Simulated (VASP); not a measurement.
# Ru in VASP: single point with r2SCAN

Aim: the single point of Ru with r2SCAN.

Everything below comes from runs of VASP 6.6.1. Logs are shortened: lines on timing, memory, paths and dates and some standing lists are left out, and cuts for length are marked.

## 1. The cell of the first run

The cell holds a slab with vacuum, 6 atoms: a = 2.704 Å, b = 2.704 Å, c = 26.655 Å, α = 90.00°, β = 90.00°, γ = 60.00°.

## 2. Single point, r2SCAN

POSCAR reads:

```
Ru
1.0
    2.7035929100      0.0000000000      0.0000000000
    1.3517964550      2.3413801420      0.0000000000
    0.0000000000      0.0000000000     26.6552392110
Ru
6
Direct
    0.6666666667      0.6666666667      0.3001286140
    0.0000000000      0.0000000000      0.3800771684
    0.6666666667      0.6666666667      0.4600257228
    0.0000000000      0.0000000000      0.5399742772
    0.6666666667      0.6666666667      0.6199228316
    0.0000000000      0.0000000000      0.6998713860
```

INCAR.step1 reads:

```
SYSTEM = Ru
PREC = Accurate
ENCUT = 440
ISMEAR = 1
SIGMA = 0.1
LREAL = .False.
LASPH = .True.
NELM = 120
LDIPOL = .True.
IDIPOL = 3
DIPOL = 0.5 0.5 0.500
NBANDS = 51
GGA = PE
ALGO = Normal
EDIFF = 1E-5
LWAVE = .True.
LCHARG = .False.
GGA_COMPAT = .False.
NELMDL = -8
```

INCAR.step2 reads:

```
SYSTEM = Ru
PREC = Accurate
ENCUT = 440
EDIFF = 1E-6
ISMEAR = 1
SIGMA = 0.1
LREAL = .False.
LASPH = .True.
NELM = 120
ALGO = Normal
ISIF = 2
LWAVE = .False.
LCHARG = .False.
LDIPOL = .True.
IDIPOL = 3
DIPOL = 0.5 0.5 0.500
METAGGA = R2SCAN
LMIXTAU = .True.
NBANDS = 51
ISTART = 1
GGA_COMPAT = .False.
```

KPOINTS reads:

```
Automatic mesh
0
Gamma
  14 14 1
  0 0 0
```

Potentials or basis: VASP PAW PBE potentials, release 64 (Ru_pv).

Run with:

```
$ cat potpaw_PBE.64/Ru_pv/POTCAR > POTCAR
$ cp INCAR.step1 INCAR
$ mpirun -np 1 vasp_std > vasp.out
$ cp INCAR.step2 INCAR
$ mpirun -np 1 vasp_std > vasp.out
```

OUTCAR:

```text
SYSTEM = Ru
   PREC = Accurate
   ENCUT = 440
   EDIFF = 1E-6
   ISMEAR = 1
   LREAL = .False.
   LASPH = .True.
   NELM = 120
   ISIF = 2
   METAGGA = R2SCAN
   ISTART = 1

 ion  position               nearest neighbor table
   1  0.667  0.667  0.300-   2 2.64   2 2.64   2 2.64
   2  0.000  0.000  0.380-   1 2.64   3 2.64   1 2.64   3 2.64   1 2.64   3 2.64
   3  0.667  0.667  0.460-   2 2.64   4 2.64   2 2.64   4 2.64   2 2.64   4 2.64
   4  0.000  0.000  0.540-   5 2.64   3 2.64   5 2.64   3 2.64   5 2.64   3 2.64
   5  0.667  0.667  0.620-   4 2.64   6 2.64   4 2.64   6 2.64   4 2.64   6 2.64
   6  0.000  0.000  0.700-   5 2.64   5 2.64   5 2.64

  LATTYP: Found a hexagonal cell.
 ALAT       =     2.7035929104
 C/A-ratio  =     9.8591911188

  Lattice vectors:

 A1 = (  -1.3517964550,  -2.3413801420,   0.0000000000)
 A2 = (   2.7035929100,   0.0000000000,   0.0000000000)
 A3 = (   0.0000000000,   0.0000000000,  26.6552392110)

Analysis of symmetry for initial positions (statically):
=====================================================================
 Subroutine PRICEL returns:
 Original cell was already a primitive cell.

 Routine SETGRP: Setting up the symmetry group for a
 hexagonal supercell.

 Subroutine GETGRP returns: Found 12 space group operations
 (whereof  6 operations were pure point group operations)
 out of a pool of 24 trial point group operations.

The static configuration has the point symmetry C_3v.
 The point group associated with its full space group is D_3d.

Analysis of symmetry for dynamics (positions and initial velocities):
=====================================================================
 Subroutine PRICEL returns:
 Original cell was already a primitive cell.

 Routine SETGRP: Setting up the symmetry group for a
 hexagonal supercell.

 Subroutine GETGRP returns: Found 12 space group operations
 (whereof  6 operations were pure point group operations)
 out of a pool of 24 trial point group operations.

The dynamic configuration has the point symmetry C_3v.
 The point group associated with its full space group is D_3d.

 Subroutine INISYM returns: Found 12 space group operations
 (whereof  6 operations are pure point group operations),
 and found     1 'primitive' translations

----------------------------------------------------------------------------------------

                                     Primitive cell

[... 103 lines left out ...]
   ISIF   =      2    stress and relaxation
   ISYM   =      2    0-nonsym 1-usesym 2-fastsym
   POTIM  = 0.5000    time-step for ionic-motion
   TEBEG  =    0.0;   TEEND  =   0.0 temperature during run
   PSTRESS=    0.0 pullay stress
   NELECT =      84.0000    total number of electrons
   NUPDOWN=      -1.0000    fix difference up-down
   EMIN   =  10.00;   EMAX   =-10.00  energy-range for DOS
   EFERMI =   0.00;   METHOD = LEGACY
   ISMEAR =     1;   SIGMA  =   0.10  broadening in eV -4-tet -1-fermi 0-gaus
   EFERMI_NEDOS =   21; number of points for ismear=-14 and -15
   IALGO  =     38    algorithm
   IMIX   =      4    mixing-type and parameters
     AMIX     =   0.40;   BMIX     =  1.00
     AMIX_MAG =   1.60;   BMIX_MAG =  1.00
  volume/ion in A,a.u.               =      28.12       189.78
  Fermi-wavevector in a.u.,A,eV,Ry     =   1.297486  2.451893 22.904996  1.683470
  Thomas-Fermi vector in A             =   2.428875
   LORBIT       =      0    0 simple, 1 ext, 2 COOP (PROOUT), +10 PAW based schemes
   METAGGA = R2SCAN    functional components
   LHFCALC =     F    Hartree Fock is set to
   AEXX    =    0.0000 exact exchange contribution
   IVDW    =     0    specifies the selected vdW correction
   LEPSILON=     F    determine dielectric tensor
   LRPA    =     F    only Hartree local field effects (RPA)
 non-spin polarized calculation
 Methfessel and Paxton  Order N= 1 SIGMA  =   0.10
  energy-cutoff  :      440.00
  volume of cell :      168.73
 maximum number of plane-waves:      3574
   NGX =  9   NGY =  9   NGZ = 91

 number of electron      83.9999978 magnetization

 dipolmoment           0.000000      0.000000      0.000000 electrons x Angstroem

 Free energy of the ion-electron system (eV)
  ---------------------------------------------------
  ext. energy  EPLUGINS =         0.00000000
  ---------------------------------------------------
  free energy    TOTEN  =      -150.25955384 eV

  energy without entropy =     -150.25385611  energy(sigma->0) =     -150.25765460

 E-fermi :   3.5609     XC(G=0):  -8.1165

 val. band max:        3.5466507448   @ k =   0.3571   0.1429   0.0000
 cond. band min:       3.5710796117   @ k =   0.4286   0.1429   0.0000
 fundamental gap:      0.0244288669
 Fermi energy:         3.5608653520

 k-point     1 :       0.0000    0.0000    0.0000
  band No.  band energies     occupation
      1     -41.5401      2.00000
      2     -41.3603      2.00000
      3     -40.9912      2.00000
      4     -40.6173      2.00000
      5     -40.6173      2.00000
      6     -40.6173      2.00000
[... 1285 lines left out ...]
     50      11.0948      0.00000
     51      11.1433      0.00000

------------------------ aborting loop because EDIFF is reached ----------------------------------------

 vacuum level on the upper side and lower side of the slab       (xc-potential included)        -0.024        -0.024

  FORCE on cell =-STRESS in cart. coord.  units (eV):
  Direction    XX          YY          ZZ          XY          YZ          ZX
  --------------------------------------------------------------------------------------
  -------------------------------------------------------------------------------------
  Total       -3.4457195     -3.4457195     -3.0930183      0.0000000      0.0000000     -0.0000000
  in kB      -32.7185981    -32.7185981    -29.3695478      0.0000000      0.0000000     -0.0000000
  external PRESSURE =     -31.6022480 kB  Pullay stress =       0.0000000 kB

 VOLUME and BASIS-vectors are now :
 -----------------------------------------------------------------------------
  energy-cutoff  :      440.00
  volume of cell :      168.73
      direct lattice vectors                 reciprocal lattice vectors
     2.703592910  0.000000000  0.000000000     0.369878171 -0.213549261  0.000000000
     1.351796455  2.341380142  0.000000000     0.000000000  0.427098523  0.000000000
     0.000000000  0.000000000 26.655239211     0.000000000  0.000000000  0.037516077

 POSITION                                       TOTAL-FORCE (eV/Angst)
 -----------------------------------------------------------------------------------
      2.70359      1.56092      8.00000         0.000000     -0.000000      0.834096
      0.00000      0.00000     10.13105         0.000000     -0.000000     -0.834793
      2.70359      1.56092     12.26210        -0.000000     -0.000000     -0.297401
      0.00000      0.00000     14.39314        -0.000000      0.000000      0.297401
      2.70359      1.56092     16.52419        -0.000000      0.000000      0.834793
      0.00000      0.00000     18.65524         0.000000      0.000000     -0.834096
 -----------------------------------------------------------------------------------
    total drift:                               -0.000000     -0.000000     -0.000000

  FREE ENERGIE OF THE ION-ELECTRON SYSTEM (eV)
  ---------------------------------------------------
  free  energy   TOTEN  =      -150.2595538441 eV

  energy  without entropy=     -150.2538561111  energy(sigma->0) =     -150.25765460

 vacuum level on the upper side and lower side of the slab         8.639         8.639
```

OUTCAR.step1:

```text
SYSTEM = Ru
   PREC = Accurate
   ENCUT = 440
   ISMEAR = 1
   LREAL = .False.
   LASPH = .True.
   NELM = 120
   GGA = PE
[... 1538 lines left out ...]
      2.70359      1.56092     16.52419         0.000000     -0.000000      0.788890
      0.00000      0.00000     18.65524         0.000000     -0.000000     -0.575750
 -----------------------------------------------------------------------------------
    total drift:                               -0.000000     -0.000000     -0.000000

  FREE ENERGIE OF THE ION-ELECTRON SYSTEM (eV)
  ---------------------------------------------------
  free  energy   TOTEN  =       -53.2686063713 eV

  energy  without entropy=      -53.2633917437  energy(sigma->0) =      -53.26686816

 vacuum level on the upper side and lower side of the slab         8.365         8.365
```

Wall time 16 min (1 thread of Oxide Virtual Turin-like, shared host); peak memory 0.27 GiB.

Results:

```
Free energy            : -150.2596 eV
Largest force          : 0.835 eV/Å
Band gap on the k mesh : zero (bands 42 and 43 overlap by 2.66 eV)
```

Forces in eV/Å, atoms in the order of the input:
```
Ru   0.000  0.000  0.834
Ru   0.000  0.000 -0.835
Ru   0.000  0.000 -0.297
Ru   0.000  0.000  0.297
Ru   0.000  0.000  0.835
Ru   0.000  0.000 -0.834
```

Levels at points of the mesh, in eV from the Fermi level:
| k point | band 37 | band 38 | band 39 | band 40 | band 41 | band 42 | band 43 | band 44 | band 45 | band 46 |
| --- | --- | --- | --- | --- | --- | --- | --- | --- | --- | --- |
| (0.00, 0.00, 0.00) | -2.10 | -2.10 | -2.03 | -2.03 | -1.16 | -1.16 | -0.78 | -0.47 | -0.47 | 0.29 |
| (0.50, 0.00, 0.00) | -0.28 | -0.25 | 0.80 | 0.81 | 1.24 | 1.48 | 1.50 | 1.70 | 1.71 | 1.85 |

Caveat: the PAW data sets were made with another functional, which shifts forces and pressure a little.

The gap in the log of VASP goes by the Fermi energy; the results here count the filled bands.